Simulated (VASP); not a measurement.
## CdP2C: single point with r2SCAN+rVV10

The system is CdP2C.

```
Cd C P
1.0
     2.86557    0.00000    0.00000
     0.00000    9.19403    0.00000
     0.00000    0.00000    4.82149
Cd C P
2 2 4
Direct
  0.00000 0.11310 0.06395
  0.50000 0.88690 0.56395
  0.50000 0.55792 0.00539
  0.00000 0.44208 0.50539
  0.00000 0.23613 0.56263
  0.50000 0.55537 0.61802
  0.50000 0.76387 0.06263
  0.00000 0.44463 0.11802
```

```
Program             : VASP 6.6.1
Task                : single point
Functional          : r2SCAN
Dispersion          : rVV10
Potentials or basis : VASP PAW PBE potentials, release 64 (Cd, C, P)
Cutoff              : 660 eV
k mesh              : 8 × 4 × 6
Occupations         : fermi-dirac, width 0.03 eV
Spin                : no spin polarisation
```

The pressure is -0.2 GPa and the largest force is 0.100 eV/Å. The band gap on the k mesh is zero (bands 26 and 27 overlap by 2.07 eV).

Forces in eV/Å, atoms in the order of the input:
```
Cd   0.000 -0.013 -0.002
Cd   0.000  0.013 -0.002
C    0.000 -0.033 -0.013
C    0.000  0.033 -0.013
P    0.000  0.074 -0.007
P    0.000 -0.097  0.022
P    0.000 -0.074 -0.007
P    0.000  0.097  0.022
```

Stress tensor (GPa, compression positive):
```
-0.09  0.00  0.00
 0.00 -0.30  0.00
 0.00  0.00 -0.13
```

Levels at points of the mesh, in eV from the Fermi level:
| k point | band 22 | band 23 | band 24 | band 25 | band 26 | band 27 | band 28 | band 29 | band 30 | band 31 |
| --- | --- | --- | --- | --- | --- | --- | --- | --- | --- | --- |
| (0.00, 0.00, 0.00) | -3.44 | -2.95 | -2.22 | -1.78 | -0.17 | 1.80 | 2.85 | 3.04 | 3.18 | 3.70 |
| (0.50, 0.00, 0.00) | -4.42 | -2.71 | -2.71 | -1.22 | -1.22 | 0.53 | 0.53 | 1.77 | 1.77 | 3.32 |
| (0.00, 0.50, 0.00) | -2.95 | -2.74 | -2.50 | -1.35 | -0.68 | 1.43 | 2.15 | 2.77 | 2.99 | 3.83 |
| (0.50, 0.50, 0.00) | -4.67 | -2.77 | -2.77 | -1.23 | -1.23 | 0.50 | 0.50 | 1.84 | 1.84 | 3.70 |
| (0.00, 0.00, 0.50) | -4.28 | -3.45 | -3.45 | 0.63 | 0.63 | 2.53 | 2.53 | 3.42 | 3.42 | 3.67 |
| (0.50, 0.00, 0.50) | -3.95 | -3.30 | -3.30 | -0.68 | -0.68 | 0.04 | 0.04 | 1.33 | 1.33 | 2.58 |
| (0.00, 0.50, 0.50) | -4.28 | -2.08 | -2.08 | -0.47 | -0.47 | 2.22 | 2.22 | 3.40 | 3.40 | 3.66 |
| (0.50, 0.50, 0.50) | -3.93 | -3.24 | -3.24 | -1.05 | -1.05 | -0.51 | -0.51 | 1.95 | 1.95 | 2.99 |

Run time: 9.6 min on 1 thread of Intel(R) Xeon(R) 6975P-C (Granite Rapids), with other jobs on the host, peak memory 0.8 GiB.

Caveat: the PAW data sets were made with another functional, which shifts forces and pressure a little.
